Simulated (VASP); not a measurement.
# Mn (Pm-3m) in VASP: further runs

Mn is run at these levels: BLYP; tasks: single point.

All numbers are computed with VASP 6.6.1; they aren't measurements. Logs are shortened: lines on timing, memory, paths and dates and some standing lists are left out, and cuts for length are marked.

### Step 1. The cell of the first run

The structure is cubic, space group Pm-3m (No. 221). The conventional cell has a = 2.502 Å, b = 2.502 Å, c = 2.502 Å, α = 90.00°, β = 90.00°, γ = 90.00°. Within 3.3 Å of Mn (site symmetry m-3m) lie 6 Mn at 2.50 Å.

This isn't the form of Mn at room conditions, which is a 58-atom cubic cell.

### Step 2. Single point, BLYP, collinear spin, antiferromagnetic start (15.67 Å³/atom)

The input, INCAR:

```
PREC = Accurate
ENCUT = 520
EDIFF = 1E-7
ISMEAR = -1
SIGMA = 0.05
LREAL = False
LASPH = True
NELM = 150
ALGO = Normal
ISIF = 2
LWAVE = False
LCHARG = True
ISPIN = 2
MAGMOM = 2.289 -2.289
LORBIT = 11
LMAXMIX = 4
GGA = B5
ALDAX = 1.0
AGGAX = 1.0
AGGAC = 1.0
ALDAC = 0.0
LELF = True
LVHAR = True
NBANDS = 24
```

The input, KPOINTS:

```
Automatic mesh
0
Gamma
  13 13 13
```

The input, POSCAR:

```
Mn
1.0
    0.0000000000      2.5022748957      2.5022748957
    2.5022748957      0.0000000000      2.5022748957
    2.5022748957      2.5022748957      0.0000000000
Mn
2
Direct
    0.0000000000      0.0000000000      0.0000000000
    0.5000000000      0.5000000000      0.5000000000
```

Potentials or basis: VASP PAW PBE potentials, release 64 (Mn_pv).

On the command line:

```sh
cat potpaw_PBE.64/Mn_pv/POTCAR > POTCAR
mpirun -np 1 vasp_std > vasp.out
```

OUTCAR:

```text
PREC = Accurate
   ENCUT = 520
   EDIFF = 1E-7
   ISMEAR = -1
   LREAL = False
   LASPH = True
   NELM = 150
   ISIF = 2
   ISPIN = 2
   LORBIT = 11
   GGA = B5

 ion  position               nearest neighbor table
   1  0.000  0.000  0.000-   2 2.50   2 2.50   2 2.50   2 2.50   2 2.50   2 2.50
   2  0.500  0.500  0.500-   1 2.50   1 2.50   1 2.50   1 2.50   1 2.50   1 2.50

  LATTYP: Found a face centered cubic cell.
 ALAT       =     5.0045497914

  Lattice vectors:

 A1 = (   0.0000000000,   2.5022748957,   2.5022748957)
 A2 = (   2.5022748957,   0.0000000000,   2.5022748957)
 A3 = (   2.5022748957,   2.5022748957,   0.0000000000)

Analysis of symmetry for initial positions (statically):
=====================================================================
 Subroutine PRICEL returns following result:

  LATTYP: Found a simple cubic cell.
 ALAT       =     2.5022748957

  Lattice vectors:

 A1 = (  -2.5022748957,   0.0000000000,   0.0000000000)
 A2 = (   0.0000000000,   0.0000000000,   2.5022748957)
 A3 = (   0.0000000000,   2.5022748957,   0.0000000000)

   2 primitive cells build up your supercell.

 Routine SETGRP: Setting up the symmetry group for a
 face centered cubic supercell.

 Subroutine GETGRP returns: Found 48 space group operations
 (whereof 48 operations were pure point group operations)
 out of a pool of 48 trial point group operations.

The static configuration has the point symmetry O_h .

Analysis of symmetry for dynamics (positions and initial velocities):
=====================================================================
 Subroutine PRICEL returns following result:

  LATTYP: Found a simple cubic cell.
 ALAT       =     2.5022748957

  Lattice vectors:

 A1 = (  -2.5022748957,   0.0000000000,   0.0000000000)
 A2 = (   0.0000000000,   0.0000000000,   2.5022748957)
 A3 = (   0.0000000000,   2.5022748957,   0.0000000000)

   2 primitive cells build up your supercell.

 Routine SETGRP: Setting up the symmetry group for a
 face centered cubic supercell.

 Subroutine GETGRP returns: Found 48 space group operations
 (whereof 48 operations were pure point group operations)
 out of a pool of 48 trial point group operations.

The dynamic configuration has the point symmetry O_h .

Analysis of structural, dynamic, and magnetic symmetry:
=====================================================================
 Subroutine PRICEL returns following result:

  LATTYP: Found a simple cubic cell.
 ALAT       =     2.5022748957

  Lattice vectors:

 A1 = (  -2.5022748957,   0.0000000000,   0.0000000000)
 A2 = (   0.0000000000,   0.0000000000,   2.5022748957)
 A3 = (   0.0000000000,   2.5022748957,   0.0000000000)

   2 primitive cells build up your supercell.

 Routine SETGRP: Setting up the symmetry group for a
 face centered cubic supercell.

 Subroutine GETGRP returns: Found 48 space group operations
 (whereof 48 operations were pure point group operations)
 out of a pool of 48 trial point group operations.

The overall configuration has the point symmetry O_h .

 Subroutine INISYM returns: Found 48 space group operations
 (whereof 48 operations are pure point group operations),
 and found     2 'primitive' translations

----------------------------------------------------------------------------------------

                                     Primitive cell

  volume of cell :      15.6677

  direct lattice vectors                    reciprocal lattice vectors
    -2.502274896  0.000000000  0.000000000    -0.399636348  0.000000000  0.000000000
     0.000000000  0.000000000  2.502274896     0.000000000  0.000000000  0.399636348
     0.000000000  2.502274896  0.000000000     0.000000000  0.399636348  0.000000000

  length of vectors
     2.502274896  2.502274896  2.502274896     0.399636348  0.399636348  0.399636348

  position of ions in fractional coordinates (direct lattice)
     0.000000000  0.000000000  0.000000000

  ion indices of the primitive-cell ions
   primitive index   ion index
                 1           1

----------------------------------------------------------------------------------------

 KPOINTS: Automatic mesh

Automatic generation of k-mesh.
 Grid dimensions read from file:
 generate k-points for:   13   13   13

 Generating k-lattice:

  Cartesian coordinates                     Fractional coordinates (reciprocal lattice)
    -0.015370629  0.015370629  0.015370629     0.076923077  0.000000000  0.000000000
     0.015370629 -0.015370629  0.015370629     0.000000000  0.076923077  0.000000000
     0.015370629  0.015370629 -0.015370629     0.000000000  0.000000000  0.076923077

  Length of vectors
     0.026622710  0.026622710  0.026622710

  Shift w.r.t. Gamma in fractional coordinates (k-lattice)
     0.000000000  0.000000000  0.000000000

 Subroutine IBZKPT returns following result:
 ===========================================

 Found     84 irreducible k-points:

 Following reciprocal coordinates:
            Coordinates               Weight
  0.000000  0.000000  0.000000      1.000000
  0.076923  0.000000  0.000000      8.000000
  0.153846  0.000000  0.000000      8.000000
  0.230769  0.000000  0.000000      8.000000
  0.307692  0.000000  0.000000      8.000000
  0.384615  0.000000  0.000000      8.000000
[... 16 lines left out ...]
  0.384615  0.153846  0.000000     24.000000
  0.461538  0.153846  0.000000     24.000000
 [... further k-points ...]
   k-points           NKPTS =     84   k-points in BZ     NKDIM =     84   number of bands    NBANDS=     24
   number of dos      NEDOS =    301   number of ions     NIONS =      2
   total plane-waves  NPLWV =  21952
   dimension x,y,z NGX =    28 NGY =   28 NGZ =   28
   dimension x,y,z NGXF=    56 NGYF=   56 NGZF=   56
   ions per type =               2
   NGX,Y,Z   is equivalent  to a cutoff of  13.15, 13.15, 13.15 a.u.
   NGXF,Y,Z  is equivalent  to a cutoff of  26.31, 26.31, 26.31 a.u.
 SYSTEM =  unknown system
   PREC   = accura    normal or accurate (medium, high low for compatibility)
   ISTART =      0    job   : 0-new  1-cont  2-samecut
   ICHARG =      2    charge: 1-file 2-atom 10-const
   ISPIN  =      2    spin polarized calculation?
   LNONCOLLINEAR =      F non collinear calculations
   LSORBIT =      F    spin-orbit coupling
   LASPH  =      T    aspherical Exc in radial PAW
   ENCUT  =  520.0 eV  38.22 Ry    6.18 a.u.   6.58  6.58  6.58*2*pi/ulx,y,z
   NELM   =    150;   NELMIN=  2; NELMDL= -5     # of ELM steps
   EDIFF  = 0.1E-06   stopping-criterion for ELM
   LREAL  =      F    real-space projection
   EDIFFG = 0.1E-05   stopping-criterion for IOM
   NSW    =      0    number of steps for IOM
   IBRION =     -1    ionic relax: 0-MD 1-quasi-New 2-CG
   NFREE  =      0    steps in history (QN), initial steepest desc. (CG)
   ISIF   =      2    stress and relaxation
   ISYM   =      2    0-nonsym 1-usesym 2-fastsym
   POTIM  = 0.5000    time-step for ionic-motion
   TEBEG  =    0.0;   TEEND  =   0.0 temperature during run
   PSTRESS=    0.0 pullay stress
   NELECT =      26.0000    total number of electrons
   NUPDOWN=      -1.0000    fix difference up-down
   EMIN   =  10.00;   EMAX   =-10.00  energy-range for DOS
   EFERMI =   0.00;   METHOD = LEGACY
   ISMEAR =    -1;   SIGMA  =   0.05  broadening in eV -4-tet -1-fermi 0-gaus
   EFERMI_NEDOS =   21; number of points for ismear=-14 and -15
   IALGO  =     38    algorithm
   IMIX   =      4    mixing-type and parameters
     AMIX     =   0.40;   BMIX     =  1.00
     AMIX_MAG =   1.60;   BMIX_MAG =  1.00
  volume/ion in A,a.u.               =      15.67       105.73
  Fermi-wavevector in a.u.,A,eV,Ry     =   1.538347  2.907054 32.198337  2.366511
  Thomas-Fermi vector in A             =   2.644728
   LORBIT       =     11    0 simple, 1 ext, 2 COOP (PROOUT), +10 PAW based schemes
   GGA     = B5    functional components
   LHFCALC =     F    Hartree Fock is set to
   AEXX    =    0.0000 exact exchange contribution
   IVDW    =     0    specifies the selected vdW correction
   LEPSILON=     F    determine dielectric tensor
   LRPA    =     F    only Hartree local field effects (RPA)
 spin polarized calculation
  energy-cutoff  :      520.00
  volume of cell :       31.34
 maximum number of plane-waves:       877
   NGX = 13   NGY = 13   NGZ = 13

 number of electron      25.9999999 magnetization       0.0000000

 number of electron      25.9999999 magnetization      -0.0000000

 Free energy of the ion-electron system (eV)
  ---------------------------------------------------
  ext. energy  EPLUGINS =         0.00000000
  ---------------------------------------------------
  free energy    TOTEN  =       -14.60054589 eV

  energy without entropy =      -14.58357792  energy(sigma->0) =      -14.59206190

 E-fermi :   7.1670     XC(G=0): -11.1409

 val. band max:        7.1565806563   @ k =  -0.1538   0.2308   0.0769
 cond. band min:       7.1862761947   @ k =   0.3846   0.0000   0.0000
 fundamental gap:      0.0296955384
 Fermi energy:         7.1669750952

 spin component 1

 k-point     1 :       0.0000    0.0000    0.0000
  band No.  band energies     occupation
      1     -42.1543      1.00000
      2     -42.1543      1.00000
      3     -42.1543      1.00000
      4     -39.2644      1.00000
      5     -39.2644      1.00000
      6     -39.2644      1.00000
[... 16 lines left out ...]
     23      22.7501      0.00000
     24      22.7501      0.00000

 k-point     2 :       0.0769    0.0000    0.0000
  band No.  band energies     occupation
      1     -42.1547      1.00000
      2     -42.1541      1.00000
      3     -42.1541      1.00000
      4     -39.2658      1.00000
      5     -39.2651      1.00000
      6     -39.2650      1.00000
[... 16 lines left out ...]
     23      22.9355      0.00000
     24      23.4438      0.00000

 k-point     3 :       0.1538    0.0000    0.0000
  band No.  band energies     occupation
      1     -42.1558      1.00000
      2     -42.1535      1.00000
      3     -42.1535      1.00000
      4     -39.2697      1.00000
      5     -39.2669      1.00000
      6     -39.2669      1.00000
[... 16 lines left out ...]
     23      22.5358      0.00000
     24      23.0360      0.00000
[... 514 lines left out ...]
 k-point    23 :       0.3846    0.1538    0.0000
  band No.  band energies     occupation
      1     -42.1610      1.00000
      2     -42.1557      1.00000
      3     -42.1537      1.00000
      4     -39.2824      1.00000
      5     -39.2720      1.00000
      6     -39.2702      1.00000
[... 16 lines left out ...]
     23      23.0596      0.00000
     24      23.5966      0.00000

 k-point    24 :       0.4615    0.1538    0.0000
  band No.  band energies     occupation
      1     -42.1625      1.00000
      2     -42.1546      1.00000
      3     -42.1542      1.00000
      4     -39.2837      1.00000
      5     -39.2741      1.00000
      6     -39.2727      1.00000
[... 16 lines left out ...]
     23      22.8613      0.00000
     24      23.3391      0.00000

 [... further k-points ...]

 spin component 2

 k-point     1 :       0.0000    0.0000    0.0000
  band No.  band energies     occupation
      1     -42.1543      1.00000
      2     -42.1543      1.00000
      3     -42.1543      1.00000
      4     -39.2644      1.00000
      5     -39.2644      1.00000
      6     -39.2644      1.00000
[... 16 lines left out ...]
     23      22.7501      0.00000
     24      22.7501      0.00000

 k-point     2 :       0.0769    0.0000    0.0000
  band No.  band energies     occupation
      1     -42.1547      1.00000
      2     -42.1541      1.00000
      3     -42.1541      1.00000
      4     -39.2658      1.00000
      5     -39.2651      1.00000
      6     -39.2650      1.00000
[... 16 lines left out ...]
     23      22.9355      0.00000
     24      23.4438      0.00000

 k-point     3 :       0.1538    0.0000    0.0000
  band No.  band energies     occupation
      1     -42.1558      1.00000
      2     -42.1535      1.00000
      3     -42.1535      1.00000
      4     -39.2697      1.00000
      5     -39.2669      1.00000
      6     -39.2669      1.00000
[... 16 lines left out ...]
     23      22.5358      0.00000
     24      23.0360      0.00000
[... 514 lines left out ...]
 k-point    23 :       0.3846    0.1538    0.0000
  band No.  band energies     occupation
      1     -42.1610      1.00000
      2     -42.1557      1.00000
      3     -42.1537      1.00000
      4     -39.2824      1.00000
      5     -39.2720      1.00000
      6     -39.2702      1.00000
[... 16 lines left out ...]
     23      23.0596      0.00000
     24      23.5966      0.00000

 k-point    24 :       0.4615    0.1538    0.0000
  band No.  band energies     occupation
      1     -42.1625      1.00000
      2     -42.1546      1.00000
      3     -42.1542      1.00000
      4     -39.2837      1.00000
      5     -39.2741      1.00000
      6     -39.2727      1.00000
[... 16 lines left out ...]
     23      22.8613      0.00000
     24      23.3391      0.00000

 [... further k-points ...]
[... 5 lines left out ...]
  --------------------------------------------------------------------------------------
  -------------------------------------------------------------------------------------
  Total       -1.2519933     -1.2519933     -1.2519933      0.0000000      0.0000000      0.0000000
  in kB      -64.0143798    -64.0143798    -64.0143798      0.0000000      0.0000000      0.0000000
  external PRESSURE =     -64.0143798 kB  Pullay stress =       0.0000000 kB

 VOLUME and BASIS-vectors are now :
 -----------------------------------------------------------------------------
  energy-cutoff  :      520.00
  volume of cell :       31.34
      direct lattice vectors                 reciprocal lattice vectors
     0.000000000  2.502274896  2.502274896    -0.199818174  0.199818174  0.199818174
     2.502274896  0.000000000  2.502274896     0.199818174 -0.199818174  0.199818174
     2.502274896  2.502274896  0.000000000     0.199818174  0.199818174 -0.199818174

 POSITION                                       TOTAL-FORCE (eV/Angst)
 -----------------------------------------------------------------------------------
      0.00000      0.00000      0.00000         0.000000      0.000000     -0.000000
      2.50227      2.50227      2.50227        -0.000000     -0.000000      0.000000
 -----------------------------------------------------------------------------------
    total drift:                                0.000000      0.000000      0.000000

  FREE ENERGIE OF THE ION-ELECTRON SYSTEM (eV)
  ---------------------------------------------------
  free  energy   TOTEN  =       -14.6005458851 eV

  energy  without entropy=      -14.5835779245  energy(sigma->0) =      -14.59206190

 total charge

# of ion       s       p       d       tot
------------------------------------------
    1        0.384   6.214   5.077  11.675
    2        0.384   6.214   5.077  11.675
--------------------------------------------------
tot          0.769  12.427  10.155  23.351

 magnetization (x)

# of ion       s       p       d       tot
------------------------------------------
    1        0.049   0.015   2.735   2.799
    2       -0.049  -0.015  -2.735  -2.799
--------------------------------------------------
tot          0.000   0.000   0.000   0.000
```

It took 2.5 min on 1 thread of Intel Xeon Platinum 8259CL at 2.50GHz (Skylake/Cascade Lake), shared host; peak memory 0.23 GiB.

What came out:

| Property | Result |
| --- | --- |
| Free energy | -14.6005 eV |
| Pressure | -6.4 GPa |
| Band gap on the k mesh | zero (filled and empty bands overlap) |
| Net moment | 0.00 μB per cell |
| Site moments | Mn +2.80, -2.80 μB |
| Valence electrons inside the program's atomic spheres | Mn 11.68 |

Levels at points of the mesh, in eV from the Fermi level:
Spin up:
```csv
k point,band 9,band 10,band 11,band 12,band 13,band 14,band 15,band 16,band 17,band 18
"(0.00, 0.00, 0.00)",-3.09,-2.94,-2.94,-2.94,1.37,1.37,1.37,1.97,1.97,10.42
```
Spin down:
```tsv
k point	band 9	band 10	band 11	band 12	band 13	band 14	band 15	band 16	band 17	band 18
(0.00, 0.00, 0.00)	-3.09	-2.94	-2.94	-2.94	1.37	1.37	1.37	1.97	1.97	10.42
```

Caveat: the cell stands under tension; the antiferromagnetic order is the one typed at the start, and another may lie lower; the PAW data sets were made with another functional, which shifts forces and pressure a little.

### Step 3. Single point, BLYP, collinear spin, antiferromagnetic start

This run uses another cell than the first one, of 13.99 Å³/atom.

The input, INCAR:

```
SYSTEM = Mn
  PREC = Accurate
  ENCUT = 520
  EDIFF = 1E-7
  ISMEAR = -1
  SIGMA = 0.05
  LREAL = .FALSE.
  LASPH = .TRUE.
  NELM = 150
  ALGO = Normal
  ISIF = 2
  LWAVE = .FALSE.
  LCHARG = .FALSE.
  ISPIN = 2
  MAGMOM = 2.282 -2.282
  LORBIT = 11
  LMAXMIX = 4
  GGA = B5
  ALDAX = 1.0
  AGGAX = 1.0
  AGGAC = 1.0
  ALDAC = 0.0
  NBANDS = 24
```

The input, KPOINTS:

```
Automatic mesh
0
G
  18 18 18
  0 0 0
```

The input, POSCAR:

```
Mn
1.0
    0.0000000000      2.4095115436      2.4095115436
    2.4095115436      0.0000000000      2.4095115436
    2.4095115436      2.4095115436      0.0000000000
Mn
2
Direct
    0.0000000000      0.0000000000      0.0000000000
    0.5000000000      0.5000000000      0.5000000000
```

Potentials or basis: VASP PAW PBE potentials, release 64 (Mn_pv).

On the command line:

```sh
cat potpaw_PBE.64/Mn_pv/POTCAR > POTCAR
mpirun -np 1 vasp_std > vasp.out
```

It took 5.8 min on 1 thread of Intel Xeon Platinum 8259CL at 2.50GHz (Skylake/Cascade Lake), shared host; peak memory 0.3 GiB.

Results (log left out):

```
Free energy                                           : -14.6754 eV
Pressure                                              : 0.2 GPa
Band gap on the k mesh                                : zero (filled and empty bands overlap)
Net moment                                            : 0.00 μB per cell
Site moments                                          : Mn +2.39, -2.39 μB
Valence electrons inside the program's atomic spheres : Mn 11.81
```

Levels at points of the mesh, in eV from the Fermi level:
Spin up:
| k point | band 9 | band 10 | band 11 | band 12 | band 13 | band 14 | band 15 | band 16 | band 17 | band 18 |
| --- | --- | --- | --- | --- | --- | --- | --- | --- | --- | --- |
| (0.00, 0.00, 0.00) | -3.34 | -3.13 | -3.13 | -3.13 | 1.50 | 1.50 | 1.50 | 2.30 | 2.30 | 11.75 |
| (0.50, 0.00, 0.00) | -2.25 | -2.25 | -1.43 | -1.43 | -0.63 | -0.63 | 0.23 | 0.83 | 0.83 | 2.07 |
| (0.50, 0.50, 0.00) | -2.79 | -2.10 | -1.37 | -1.37 | -0.91 | 1.19 | 1.19 | 1.48 | 2.25 | 5.12 |
Spin down:
```
           k point  band 11  band 12  band 13  band 14  band 15  band 16
(0.00, 0.00, 0.00)    -3.13    -3.13     1.50     1.50     1.50     2.30
(0.50, 0.00, 0.00)    -1.43    -1.43    -0.63    -0.63     0.23     0.83
(0.50, 0.50, 0.00)    -1.37    -1.37    -0.91     1.19     1.19     1.48
```

Caveat: the antiferromagnetic order is the one typed at the start, and another may lie lower; the PAW data sets were made with another functional, which shifts forces and pressure a little.

The gap in the log of VASP goes by the Fermi energy; the results here count the filled bands.